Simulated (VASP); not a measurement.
Set up this calculation in VASP 6.6.1, as the native input.

```
Task                   : electric field gradients
Functional             : PBE
Potentials or basis    : VASP PAW PBE potentials, release 64 (Sr_sv, O)
Cutoff                 : 520 eV
k mesh                 : 13 × 13 × 13
Occupations            : fermi-dirac, width 0.03 eV
Spin                   : no spin polarisation
Dipole correction      : no
Further INCAR settings : ALGO = Normal; EDIFF = 1e-08; NBANDS = 15
```

The structure of SrO (rocksalt type) lies in POSCAR:

```
SrO
1.0
    0.0000000000      2.6509668179      2.4935101550
    2.6509668179      0.0000000000      2.4935101550
    2.6509668179      2.6509668179      0.0000000000
Sr O
1 1
Direct
    0.0000000000      0.0000000000      0.0000000000
    0.5000000000      0.5000000000      0.5000000000
```

This cell differs from its parent crystal: z stretched by -4 % at fixed volume.

The input as run:

INCAR

```
SYSTEM = SrO
PREC     = Accurate       ! precision mode
ENCUT    = 520            ! plane-wave cutoff, eV
EDIFF    = 1E-8           ! SCF threshold, eV
ISMEAR   = -1             ! smearing method
SIGMA    = 0.03           ! smearing width, eV
LREAL    = .FALSE.        ! projectors in reciprocal space
LASPH    = .TRUE.         ! aspherical terms in the spheres
NELM     = 60             ! most SCF steps
ALGO     = Normal         ! electronic algorithm
ISIF     = 2              ! what is computed and relaxed
LWAVE    = .FALSE.        ! write WAVECAR
LCHARG   = .FALSE.        ! write CHGCAR
GGA      = PE             ! functional
LEFG     = .TRUE.       
NBANDS   = 15             ! bands
```

KPOINTS

```
regular mesh
0
G
  13 13 13
  0 0 0
```

Potentials or basis: VASP PAW PBE potentials, release 64 (Sr_sv, O).

Launch:

```console
$ cat potpaw_PBE.64/Sr_sv/POTCAR potpaw_PBE.64/O/POTCAR > POTCAR
$ mpirun -np 1 vasp_std > vasp.out
```

Results of the run:

* Pressure: 1.3 GPa
* Band gap on the k mesh: 3.01 eV (least direct gap 3.33 eV)
* Largest electric field gradient by atom: Sr -63.8; O -21.1 V/Å²

Caveat: without QUAD_EFG the Cq values of the log hold for a quadrupole moment of 1 mb, not for the nuclei; an odd mesh through Γ misses points on the zone boundary, where band edges can lie.

It took 52 s on 1 thread of Intel(R) Xeon(R) 6975P-C (Granite Rapids), on a shared host, peak memory 0.24 GiB.
